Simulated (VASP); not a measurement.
# K8Ta5Nb3O24: relaxation of volume and atoms at fixed shape with PBEsol

The system is K8Ta5Nb3O24.

```
K Nb Ta O
1.0
     7.97167    0.00000    0.00000
     0.00000    7.97167    0.00000
     0.00000    0.00000    7.97167
K Nb Ta O
8 3 5 24
Direct
  0.00235 0.99770 0.99910
  0.00262 0.99986 0.50023
  0.99761 0.49805 0.00582
  0.99945 0.50255 0.49923
  0.49938 0.99601 0.99941
  0.49840 0.99796 0.50203
  0.50179 0.50468 0.00016
  0.50451 0.50297 0.49885
  0.25219 0.24947 0.24849
  0.75259 0.25182 0.25434
  0.74897 0.24749 0.75391
  0.25177 0.24685 0.74840
  0.25048 0.75299 0.25304
  0.25242 0.75313 0.74877
  0.75095 0.75037 0.24979
  0.75278 0.74985 0.74836
  0.25263 0.24888 0.99830
  0.25004 0.25184 0.50359
  0.25394 0.74853 0.00262
  0.24997 0.75104 0.50309
  0.74565 0.25313 0.00127
  0.74879 0.25113 0.50254
  0.75142 0.74961 0.99953
  0.74556 0.74874 0.50220
  0.00037 0.25479 0.24568
  0.00013 0.24856 0.74802
  0.00310 0.74936 0.24967
  0.00250 0.74792 0.75155
  0.50255 0.25161 0.24636
  0.49899 0.24487 0.75082
  0.49801 0.75663 0.25325
  0.50133 0.74670 0.74785
  0.24820 0.00343 0.24794
  0.25066 0.99899 0.75012
  0.25199 0.50390 0.24661
  0.24909 0.50120 0.75076
  0.74733 0.00012 0.25248
  0.74937 0.99971 0.75276
  0.75377 0.49972 0.24847
  0.74652 0.49860 0.75043
```

```yaml
Program: VASP 6.6.1
Task: relaxation of volume and atoms at fixed shape
Functional: PBEsol
Potentials_or_basis: VASP PAW PBE potentials, release 64 (K_sv, Nb_sv, Ta_pv, O)
Cutoff: 700 eV
k_mesh: 1 × 1 × 1, shifted
Occupations: fermi-dirac, width 0.05 eV
Spin: no spin polarisation
Dipole_correction: no
Further_INCAR_settings: LREAL = Auto; ALGO = Normal; EDIFF = 1e-07; ISYM = -1; IBRION = 2; EDIFFG = -0.03; NSW = 100; ISIF = 8
```

```
Relaxed volume                        : 12.72 Å³/atom
Relaxed cell                          : a = 7.984 Å, b = 7.984 Å, c = 7.984 Å, α = 90.00°, β = 90.00°, γ = 90.00°
Space group after relaxing (to 0.1 Å) : Cm (No. 8)
Energy gained by relaxing             : 7.1 meV/atom
Ionic steps                           : 28
Pressure after relaxing               : 0.0 GPa
Largest force after relaxing          : 0.026 eV/Å
Band gap on the k mesh                : 2.92 eV
```

Forces in eV/Å, atoms in the order of the input:
```
K   -0.007  0.004  0.008
K   -0.006 -0.001  0.002
K    0.000 -0.001 -0.004
K   -0.006 -0.012 -0.002
K    0.007  0.011  0.010
K    0.008  0.004 -0.002
K    0.001 -0.014  0.009
K   -0.004 -0.008  0.004
Nb   0.006  0.005 -0.016
Nb   0.007  0.010  0.010
Nb  -0.009 -0.009  0.000
Ta   0.007  0.009 -0.007
Ta   0.014 -0.003 -0.002
Ta  -0.002 -0.005  0.004
Ta  -0.005 -0.020 -0.004
Ta   0.002  0.005  0.008
O   -0.010 -0.004 -0.001
O   -0.015 -0.002  0.001
O    0.001 -0.002 -0.001
O   -0.006 -0.003  0.010
O   -0.003 -0.003 -0.001
O   -0.007 -0.005  0.011
O    0.000  0.009 -0.007
O    0.004  0.005  0.003
O    0.025  0.005 -0.004
O    0.000 -0.003 -0.004
O    0.005  0.013 -0.003
O    0.013 -0.004 -0.003
O    0.012  0.012  0.004
O   -0.006 -0.003 -0.001
O   -0.010  0.011 -0.004
O   -0.006 -0.006  0.000
O   -0.010  0.007  0.000
O    0.000  0.005 -0.004
O   -0.001  0.000  0.001
O    0.003  0.002 -0.005
O    0.002 -0.001 -0.001
O    0.006 -0.002 -0.002
O   -0.010  0.007 -0.002
O    0.003 -0.010 -0.005
```

Stress tensor (GPa, compression positive):
```
 0.05 -0.43 -0.40
-0.43 -0.11 -0.43
-0.40 -0.43  0.06
```

The path:
| step | energy change (eV) | largest force (eV/Å) | pressure (GPa) | volume (Å³) |
| --- | --- | --- | --- | --- |
| 1 | 0.0000 | 1.6612 | 0.36 | 506.58 |
| 2 | 0.0177 | 2.2695 | -0.46 | 508.68 |
| 3 | -0.1676 | 0.3144 | -0.15 | 507.60 |
| 4 | -0.2112 | 0.2179 | 0.09 | 507.00 |
| 5 | -0.2181 | 0.2610 | 0.25 | 506.64 |
| 6 | -0.2335 | 0.2436 | -0.12 | 507.70 |
| 7 | -0.2347 | 0.1849 | -0.05 | 507.48 |
| 8 | -0.2445 | 0.1336 | -0.06 | 507.55 |
| 9 | -0.2474 | 0.2371 | -0.07 | 507.62 |
| 10 | -0.2526 | 0.1482 | 0.09 | 507.28 |
| 11 | -0.2526 | 0.1462 | 0.09 | 507.28 |
| 12 | -0.2579 | 0.1156 | 0.01 | 507.61 |
| 13 | -0.2610 | 0.1490 | -0.08 | 508.05 |
| 14 | -0.2650 | 0.0754 | -0.01 | 508.03 |
| 15 | -0.2659 | 0.1158 | 0.05 | 508.02 |
| 16 | -0.2688 | 0.1006 | 0.02 | 508.17 |
| 17 | -0.2713 | 0.2350 | -0.01 | 508.47 |
| 18 | -0.2743 | 0.1281 | -0.02 | 508.57 |
| 19 | -0.2745 | 0.1712 | -0.02 | 508.60 |
| 20 | -0.2770 | 0.0678 | 0.01 | 508.57 |
| 21 | -0.2774 | 0.1216 | 0.03 | 508.54 |
| 22 | -0.2793 | 0.0802 | 0.02 | 508.65 |
| 23 | -0.2793 | 0.0937 | 0.02 | 508.67 |
| 24 | -0.2807 | 0.0405 | -0.01 | 508.81 |
| 25 | -0.2809 | 0.0691 | -0.01 | 508.88 |
| 26 | -0.2816 | 0.0635 | 0.00 | 508.90 |
| 27 | -0.2816 | 0.0608 | 0.00 | 508.90 |
| 28 | -0.2821 | 0.0259 | 0.00 | 508.91 |

Final structure:
```
CELL_PARAMETERS angstrom
7.98387 0.00000 0.00000
0.00000 7.98387 0.00000
0.00000 0.00000 7.98387
ATOMIC_POSITIONS crystal
K 0.00199 0.00218 0.00201
K 0.00197 0.00232 0.50170
K 0.00230 0.50155 0.00256
K 0.00239 0.50210 0.50220
K 0.50184 0.00202 0.00164
K 0.50214 0.00225 0.50180
K 0.50200 0.50171 0.00173
K 0.50265 0.50174 0.50208
Nb 0.25953 0.25521 0.25556
Nb 0.75946 0.25517 0.25932
Nb 0.75540 0.25568 0.75939
Ta 0.25509 0.25171 0.75525
Ta 0.25164 0.75495 0.25184
Ta 0.25202 0.75176 0.75180
Ta 0.75162 0.75494 0.25153
Ta 0.75204 0.75536 0.75155
O 0.24786 0.24885 0.99839
O 0.24805 0.24870 0.49796
O 0.24947 0.74868 0.99941
O 0.24975 0.74876 0.49936
O 0.74766 0.24815 0.99704
O 0.74772 0.24813 0.49696
O 0.74963 0.74789 0.99902
O 0.74948 0.74797 0.49901
O 0.99700 0.24753 0.24763
O 0.99804 0.24892 0.74764
O 0.99910 0.74774 0.24965
O 0.99940 0.74901 0.74945
O 0.49707 0.24768 0.24735
O 0.49848 0.24907 0.74765
O 0.49915 0.74750 0.24949
O 0.49949 0.74895 0.74951
O 0.24848 0.99828 0.24894
O 0.24890 0.99903 0.74894
O 0.24818 0.49782 0.24898
O 0.24880 0.49900 0.74890
O 0.74804 0.99805 0.24807
O 0.74888 0.99869 0.74820
O 0.74845 0.49748 0.24807
O 0.74899 0.49824 0.74827
```

Levels at points of the mesh, in eV from the valence-band top:
```csv
k point,band 152,band 153,band 154,band 155,band 156,band 157,band 158,band 159
"(0.25, 0.25, 0.25)",-0.08,-0.08,-0.08,0.00,2.92,2.96,3.01,3.08
```

It took 54 min on 1 thread of AMD EPYC 9R45 96-Core Processor (Zen 5), with other jobs on the host, peak memory 0.85 GiB.

Caveat: the PAW data sets were made with another functional, which shifts forces and pressure a little; spin-orbit coupling is left out, which moves the levels of the heavy elements; a shifted mesh leaves out Γ, where band edges can lie. A k mesh can miss the band edges.
